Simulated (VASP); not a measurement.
Input of a VASP 6.6.1 run:

The input INCAR:

```
SYSTEM = CdSe4
  ALGO = Normal
  EDIFF = 1E-6
  ENCUT = 500
  GGA = PE
  GGA_COMPAT = .False.
  ISIF = 2
  ISMEAR = 0
  LASPH = .True.
  LCHARG = .False.
  LREAL = .False.
  LWAVE = .False.
  NBANDS = 26
  NELM = 120
  PREC = Accurate
  SIGMA = 0.2
```

Contents of KPOINTS:

```
k-points
0
Gamma
  3 4 3
  0 0 0
```

File POSCAR:

```
CdSe4
1.0
    6.3827300618      0.0000000000     -0.1380658193
    0.0000000000      3.5423809957      0.0000000000
   -0.3120148801      0.0000000000      7.6968984681
Cd Se
1 4
Direct
    0.5000000000      0.0000000000      0.5000000000
    0.8101845077      0.0000000000      0.2849634430
    0.1898154923      0.0000000000      0.7150365570
    0.0000000000      0.0000000000      0.0000000000
    0.0000000000      0.5000000000      0.5000000000
```

Potentials or basis: VASP PAW PBE potentials, release 64 (Cd, Se).

The run is started by

```console
$ cat potpaw_PBE.64/Cd/POTCAR potpaw_PBE.64/Se/POTCAR > POTCAR
$ mpirun -np 1 vasp_std > vasp.out
```

(1) Estimate the pressure.

(2) Predict the largest force.

## Answers

(1) 0.0 GPa.

(2) 0.061 eV/Å.

Caveat: the k points lie up to 0.44 Å⁻¹ apart, too coarse for converged energies and pressures of a metal.

The PBE single point behind this (5 atoms in its input) took 90 s of wall time on one MPI rank of Intel Xeon 8481C. The host was shared, so the time is rough.
